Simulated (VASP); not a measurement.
# Fe (Im-3m) in VASP: a series of runs

Fe is run at these levels: PBE; tasks: single point.

Everything below comes from runs of VASP 6.6.1. Logs are shortened: lines on timing, memory, paths and dates and some standing lists are left out, and cuts for length are marked.

## Step 1: The cell of the first run

Symmetry: Im-3m, No. 229, cubic system. The conventional cell has a = 2.762 Å, b = 2.762 Å, c = 2.762 Å, α = 90.00°, β = 90.00°, γ = 90.00°. Fe (site symmetry m-3m) has 14 Fe at 2.39 to 2.76 Å within 3.2 Å.

## Step 2: Single point, PBE

INCAR

```
SYSTEM = Fe
ALGO     = Normal         ! electronic algorithm
EDIFF    = 1E-7           ! SCF threshold, eV
ENCUT    = 520            ! plane-wave cutoff, eV
GGA      = PE             ! functional
ISIF     = 2              ! what is computed and relaxed
ISMEAR   = 1              ! smearing method
LASPH    = .True.         ! aspherical terms in the spheres
LCHARG   = .False.        ! write CHGCAR
LREAL    = .False.        ! projectors in reciprocal space
LWAVE    = .False.        ! write WAVECAR
NBANDS   = 10             ! bands
NELM     = 100            ! most SCF steps
PREC     = Accurate       ! precision mode
SIGMA    = 0.01           ! smearing width, eV
```

KPOINTS

```
k-points
0
Gamma
  16 16 16
  0 0 0
```

POSCAR

```
Fe
1.0
   -1.3807996972      1.3807996972      1.3807996972
    1.3807996972     -1.3807996972      1.3807996972
    1.3807996972      1.3807996972     -1.3807996972
Fe
1
Direct
    0.0000000000      0.0000000000      0.0000000000
```

Potentials or basis: VASP PAW PBE potentials, release 64 (Fe).

Launch:

```sh
cat potpaw_PBE.64/Fe/POTCAR > POTCAR
mpirun -np 1 vasp_std > vasp.out
```

OUTCAR:

```text
SYSTEM = Fe
   EDIFF = 1E-7
   ENCUT = 520
   GGA = PE
   ISIF = 2
   ISMEAR = 1
   LASPH = .True.
   LREAL = .False.
   NELM = 100
   PREC = Accurate

 ion  position               nearest neighbor table
   1  0.000  0.000  0.000-

  LATTYP: Found a body centered cubic cell.
 ALAT       =     2.7615993944

  Lattice vectors:

 A1 = (  -1.3807996972,   1.3807996972,   1.3807996972)
 A2 = (   1.3807996972,  -1.3807996972,   1.3807996972)
 A3 = (   1.3807996972,   1.3807996972,  -1.3807996972)

Analysis of symmetry for initial positions (statically):
=====================================================================
 Subroutine PRICEL returns:
 Original cell was already a primitive cell.

 Routine SETGRP: Setting up the symmetry group for a
 body centered cubic supercell.

 Subroutine GETGRP returns: Found 48 space group operations
 (whereof 48 operations were pure point group operations)
 out of a pool of 48 trial point group operations.

The static configuration has the point symmetry O_h .

Analysis of symmetry for dynamics (positions and initial velocities):
=====================================================================
 Subroutine PRICEL returns:
 Original cell was already a primitive cell.

 Routine SETGRP: Setting up the symmetry group for a
 body centered cubic supercell.

 Subroutine GETGRP returns: Found 48 space group operations
 (whereof 48 operations were pure point group operations)
 out of a pool of 48 trial point group operations.

The dynamic configuration has the point symmetry O_h .

 Subroutine INISYM returns: Found 48 space group operations
 (whereof 48 operations are pure point group operations),
 and found     1 'primitive' translations

----------------------------------------------------------------------------------------

                                     Primitive cell

  volume of cell :      10.5306

  direct lattice vectors                    reciprocal lattice vectors
    -1.380799697  1.380799697  1.380799697     0.000000000  0.362109002  0.362109002
     1.380799697 -1.380799697  1.380799697     0.362109002  0.000000000  0.362109002
     1.380799697  1.380799697 -1.380799697     0.362109002  0.362109002  0.000000000

  length of vectors
     2.391615231  2.391615231  2.391615231     0.512099461  0.512099461  0.512099461

  position of ions in fractional coordinates (direct lattice)
     0.000000000  0.000000000  0.000000000

  ion indices of the primitive-cell ions
   primitive index   ion index
                 1           1

----------------------------------------------------------------------------------------

 KPOINTS: k-points

Automatic generation of k-mesh.
 Grid dimensions read from file:
 generate k-points for:   16   16   16

 Generating k-lattice:

  Cartesian coordinates                     Fractional coordinates (reciprocal lattice)
     0.000000000  0.022631813  0.022631813     0.062500000  0.000000000  0.000000000
     0.022631813  0.000000000  0.022631813     0.000000000  0.062500000  0.000000000
     0.022631813  0.022631813  0.000000000     0.000000000  0.000000000  0.062500000

  Length of vectors
     0.032006216  0.032006216  0.032006216

  Shift w.r.t. Gamma in fractional coordinates (k-lattice)
     0.000000000  0.000000000  0.000000000

 Subroutine IBZKPT returns following result:
 ===========================================

 Found    145 irreducible k-points:

 Following reciprocal coordinates:
            Coordinates               Weight
  0.000000  0.000000  0.000000      1.000000
  0.062500  0.000000  0.000000     12.000000
  0.125000  0.000000  0.000000     12.000000
  0.187500  0.000000  0.000000     12.000000
  0.250000  0.000000  0.000000     12.000000
  0.312500  0.000000  0.000000     12.000000
[... 16 lines left out ...]
  0.187500  0.187500  0.000000     24.000000
  0.250000  0.187500 -0.000000     48.000000
 [... further k-points ...]
   k-points           NKPTS =    145   k-points in BZ     NKDIM =    145   number of bands    NBANDS=     10
   number of dos      NEDOS =    301   number of ions     NIONS =      1
   total plane-waves  NPLWV =   5832
   dimension x,y,z NGX =    18 NGY =   18 NGZ =   18
   dimension x,y,z NGXF=    36 NGYF=   36 NGZF=   36
   ions per type =               1
   NGX,Y,Z   is equivalent  to a cutoff of  12.51, 12.51, 12.51 a.u.
   NGXF,Y,Z  is equivalent  to a cutoff of  25.02, 25.02, 25.02 a.u.
 SYSTEM =  Fe
   PREC   = accura    normal or accurate (medium, high low for compatibility)
   ISTART =      0    job   : 0-new  1-cont  2-samecut
   ICHARG =      2    charge: 1-file 2-atom 10-const
   ISPIN  =      1    spin polarized calculation?
   LNONCOLLINEAR =      F non collinear calculations
   LSORBIT =      F    spin-orbit coupling
   LASPH  =      T    aspherical Exc in radial PAW
   ENCUT  =  520.0 eV  38.22 Ry    6.18 a.u.   4.45  4.45  4.45*2*pi/ulx,y,z
   NELM   =    100;   NELMIN=  2; NELMDL= -5     # of ELM steps
   EDIFF  = 0.1E-06   stopping-criterion for ELM
   LREAL  =      F    real-space projection
   EDIFFG = 0.1E-05   stopping-criterion for IOM
   NSW    =      0    number of steps for IOM
   IBRION =     -1    ionic relax: 0-MD 1-quasi-New 2-CG
   NFREE  =      0    steps in history (QN), initial steepest desc. (CG)
   ISIF   =      2    stress and relaxation
   ISYM   =      2    0-nonsym 1-usesym 2-fastsym
   POTIM  = 0.5000    time-step for ionic-motion
   TEBEG  =    0.0;   TEEND  =   0.0 temperature during run
   PSTRESS=    0.0 pullay stress
   NELECT =       8.0000    total number of electrons
   NUPDOWN=      -1.0000    fix difference up-down
   EMIN   =  10.00;   EMAX   =-10.00  energy-range for DOS
   EFERMI =   0.00;   METHOD = LEGACY
   ISMEAR =     1;   SIGMA  =   0.01  broadening in eV -4-tet -1-fermi 0-gaus
   EFERMI_NEDOS =   21; number of points for ismear=-14 and -15
   IALGO  =     38    algorithm
   IMIX   =      4    mixing-type and parameters
     AMIX     =   0.40;   BMIX     =  1.00
     AMIX_MAG =   1.60;   BMIX_MAG =  1.00
  volume/ion in A,a.u.               =      10.53        71.06
  Fermi-wavevector in a.u.,A,eV,Ry     =   1.493783  2.822840 30.359868  2.231387
  Thomas-Fermi vector in A             =   2.606139
   LORBIT       =      0    0 simple, 1 ext, 2 COOP (PROOUT), +10 PAW based schemes
   GGA     = PE    functional components
   LHFCALC =     F    Hartree Fock is set to
   AEXX    =    0.0000 exact exchange contribution
   IVDW    =     0    specifies the selected vdW correction
   LEPSILON=     F    determine dielectric tensor
   LRPA    =     F    only Hartree local field effects (RPA)
 non-spin polarized calculation
 Methfessel and Paxton  Order N= 1 SIGMA  =   0.01
  energy-cutoff  :      520.00
  volume of cell :       10.53
 maximum number of plane-waves:       321
 NGX is ok and might be reduce to    18
   NGX =  9   NGY =  9   NGZ =  9

 number of electron       7.9999996 magnetization

 Free energy of the ion-electron system (eV)
  ---------------------------------------------------
  ext. energy  EPLUGINS =         0.00000000
  ---------------------------------------------------
  free energy    TOTEN  =        -7.76210632 eV

  energy without entropy =       -7.76205622  energy(sigma->0) =       -7.76208962

 E-fermi :   6.6986     XC(G=0): -13.5953

 val. band max:        6.6958845170   @ k =   0.3125   0.1875   0.0625
 cond. band min:       6.7002232850   @ k =   0.1250   0.0625  -0.0000
 fundamental gap:      0.0043387679
 Fermi energy:         6.6986288359

 k-point     1 :       0.0000    0.0000    0.0000
  band No.  band energies     occupation
      1      -2.1795      2.00000
      2       4.9096      2.00000
      3       4.9096      2.00000
      4       4.9096      2.00000
      5       6.6421      2.00000
      6       6.6421      2.00000
      7      32.3105      0.00000
      8      32.3105      0.00000
      9      32.3105      0.00000
     10      38.0653      0.00000

 k-point     2 :       0.0625    0.0000    0.0000
  band No.  band energies     occupation
      1      -2.0072      2.00000
      2       4.8562      2.00000
      3       4.9033      2.00000
      4       5.0096      2.00000
      5       6.5861      2.00000
      6       6.6464      2.00000
      7      31.3505      0.00000
      8      32.1060      0.00000
      9      32.2512      0.00000
     10      37.5491      0.00000

 k-point     3 :       0.1250    0.0000    0.0000
  band No.  band energies     occupation
      1      -1.5042      2.00000
      2       4.7062      2.00000
      3       4.8668      2.00000
      4       5.3005      2.00000
      5       6.4611      2.00000
      6       6.6607      2.00000
      7      29.1602      0.00000
      8      31.3519      0.00000
      9      32.1035      0.00000
     10      36.8007      0.00000

 k-point     4 :       0.1875    0.0000    0.0000
  band No.  band energies     occupation
      1      -0.7191      2.00000
      2       4.4871      2.00000
      3       4.7752      2.00000
      4       5.7544      2.00000
      5       6.3675      2.00000
      6       6.6881      2.05978
      7      26.4447      0.00000
      8      30.0976      0.00000
      9      31.9261      0.00000
     10      34.6249      0.00000
[... 222 lines left out ...]
 k-point    22 :       0.4375    0.1250   -0.0000
  band No.  band energies     occupation
      1       2.1580      2.00000
      2       3.6713      2.00000
      3       5.5568      2.00000
      4       6.5804      2.00000
      5       7.2275      0.00000
      6       9.7316      0.00000
      7      15.2526      0.00000
      8      23.2124      0.00000
      9      27.2333      0.00000
     10      33.0500      0.00000

 k-point    23 :       0.1875    0.1875    0.0000
  band No.  band energies     occupation
      1       1.5341      2.00000
      2       4.0389      2.00000
      3       4.2410      2.00000
      4       6.2642      2.00000
      5       6.9039      0.00000
      6       7.5834      0.00000
      7      22.2872      0.00000
      8      23.3415      0.00000
      9      29.3658      0.00000
     10      33.4920      0.00000

 k-point    24 :       0.2500    0.1875   -0.0000
  band No.  band energies     occupation
      1       2.2325      2.00000
      2       3.8352      2.00000
      3       4.3121      2.00000
      4       6.3656      2.00000
      5       6.9780      0.00000
      6       8.5522      0.00000
      7      19.8863      0.00000
      8      22.0165      0.00000
      9      28.3073      0.00000
     10      33.7189      0.00000

 [... further k-points ...]

------------------------ aborting loop because EDIFF is reached ----------------------------------------

  FORCE on cell =-STRESS in cart. coord.  units (eV):
  Direction    XX          YY          ZZ          XY          YZ          ZX
  --------------------------------------------------------------------------------------
  -------------------------------------------------------------------------------------
  Total       -0.1090232     -0.1090232     -0.1090232      0.0000000     -0.0000000      0.0000000
  in kB      -16.5873600    -16.5873600    -16.5873600      0.0000000     -0.0000000      0.0000000
  external PRESSURE =     -16.5873600 kB  Pullay stress =       0.0000000 kB

 VOLUME and BASIS-vectors are now :
 -----------------------------------------------------------------------------
  energy-cutoff  :      520.00
  volume of cell :       10.53
      direct lattice vectors                 reciprocal lattice vectors
    -1.380799697  1.380799697  1.380799697     0.000000000  0.362109002  0.362109002
     1.380799697 -1.380799697  1.380799697     0.362109002  0.000000000  0.362109002
     1.380799697  1.380799697 -1.380799697     0.362109002  0.362109002  0.000000000

 POSITION                                       TOTAL-FORCE (eV/Angst)
 -----------------------------------------------------------------------------------
      0.00000      0.00000      0.00000         0.000000      0.000000      0.000000
 -----------------------------------------------------------------------------------
    total drift:                                0.000000      0.000000      0.000000

  FREE ENERGIE OF THE ION-ELECTRON SYSTEM (eV)
  ---------------------------------------------------
  free  energy   TOTEN  =        -7.7621063192 eV

  energy  without entropy=       -7.7620562214  energy(sigma->0) =       -7.76208962
```

It took 8.1 s on 1 thread of Intel Xeon Platinum 8488C (Sapphire Rapids), shared host; peak memory 0.13 GiB.

Results:

```
Free energy            : -7.7621 eV
Pressure               : -1.7 GPa
Band gap on the k mesh : zero (band 4 reaches 7.72 eV, above the bottom of band 5 at 5.69 eV)
```

Levels at points of the mesh, in eV from the Fermi level:
```csv
k point,band 2,band 3,band 4,band 5,band 6,band 7
"(0.00, 0.00, 0.00)",-1.79,-1.79,-1.79,-0.06,-0.06,25.61
"(0.50, 0.00, 0.00)",-3.08,-0.08,0.19,0.49,1.34,8.52
"(0.50, 0.50, 0.50)",-4.64,1.02,1.02,1.02,10.55,10.55
```

Caveat: the run has no spin polarisation.

## Step 3: Single point, PBE

INCAR

```
PREC     = Accurate       # precision mode
ENCUT    = 520            # plane-wave cutoff, eV
EDIFF    = 1E-7           # SCF threshold, eV
ISMEAR   = 1              # smearing method
SIGMA    = 0.03           # smearing width, eV
LREAL    = False          # projectors in reciprocal space
LASPH    = True           # aspherical terms in the spheres
NELM     = 100            # most SCF steps
ALGO     = Normal         # electronic algorithm
ISIF     = 2              # what is computed and relaxed
LWAVE    = False          # write WAVECAR
LCHARG   = False          # write CHGCAR
GGA      = PE             # functional
NBANDS   = 10             # bands
```

KPOINTS

```
regular mesh
0
Gamma
  16 16 16
```

POSCAR is that of step 2.

Potentials or basis: VASP PAW PBE potentials, release 64 (Fe).

Launch:

```sh
cat potpaw_PBE.64/Fe/POTCAR > POTCAR
mpirun -np 1 vasp_std > vasp.out
```

Wall time 7.9 s (1 thread of Intel Xeon Platinum 8488C (Sapphire Rapids), shared host); peak memory 0.13 GiB.

The run converged. Its results:

| Item | Value |
| --- | --- |
| Free energy | -7.7623 eV |
| Pressure | -1.7 GPa |
| Band gap on the k mesh | zero (band 4 reaches 7.72 eV, above the bottom of band 5 at 5.69 eV) |

Levels at points of the mesh, in eV from the Fermi level:
```csv
k point,band 1,band 2,band 3,band 4,band 5,band 6,band 7,band 8,band 9
"(0.00, 0.00, 0.00)",-8.88,-1.79,-1.79,-1.79,-0.06,-0.06,25.61,25.61,25.61
"(0.50, 0.00, 0.00)",-4.89,-3.08,-0.08,0.19,0.49,1.33,8.52,18.97,21.65
"(0.50, 0.50, 0.50)",-4.64,-4.64,1.02,1.02,1.02,10.55,10.55,10.55,16.79
```

Caveat: the run has no spin polarisation. Spin polarisation is off, so any magnetic state and its effect on volume and gap are missing.

## Step 4: Single point, PBE

INCAR

```
SYSTEM = Fe
PREC = Accurate ; ENCUT = 520
EDIFF = 1E-6 ; ISMEAR = 1
SIGMA = 0.1 ; LREAL = .FALSE.
LASPH = .TRUE. ; NELM = 60
ALGO = Normal ; ISIF = 2
LWAVE = .FALSE. ; LCHARG = .FALSE.
GGA = PE ; NBANDS = 10
```

KPOINTS

```
regular mesh
0
G
  16 16 16
  0 0 0
```

POSCAR is that of step 3.

Launch:

```sh
cat potpaw_PBE.64/Fe/POTCAR > POTCAR
mpirun -np 1 vasp_std > vasp.out
```

Wall time 7.6 s (1 thread of Intel Xeon Platinum 8488C (Sapphire Rapids), shared host); peak memory 0.13 GiB.

The run converged. Its results:

```
Free energy            : -7.7627 eV
Pressure               : -1.6 GPa
Band gap on the k mesh : zero (band 4 reaches 7.72 eV, above the bottom of band 5 at 5.69 eV)
```

Levels at points of the mesh, in eV from the Fermi level:
| k point | band 2 | band 3 | band 4 | band 5 | band 6 | band 7 |
| --- | --- | --- | --- | --- | --- | --- |
| (0.00, 0.00, 0.00) | -1.79 | -1.79 | -1.79 | -0.06 | -0.06 | 25.61 |
| (0.50, 0.00, 0.00) | -3.08 | -0.08 | 0.19 | 0.49 | 1.34 | 8.52 |
| (0.50, 0.50, 0.50) | -4.64 | 1.02 | 1.02 | 1.02 | 10.55 | 10.55 |

Caveat: the run has no spin polarisation. Spin polarisation is off, so any magnetic state and its effect on volume and gap are missing.

## Step 5: Summary

| smearing | gap on the mesh (eV) | pressure (GPa) |
| --- | --- | --- |
| methfessel-paxton 0.01 eV | none | -1.7 |
| methfessel-paxton 0.03 eV | none | -1.7 |
| methfessel-paxton 0.1 eV | none | -1.6 |

Alike in all rows: task single point; level PBE; potentials or basis VASP PAW PBE potentials, release 64 (Fe); no spin polarisation; cell as given; k mesh 16 × 16 × 16; cutoff (eV) 520.

Every run on the cell as given and a fine mesh finds a metal.

Caveats: the run has no spin polarisation.

Absolute energies hang on the potentials; compare differences alone.
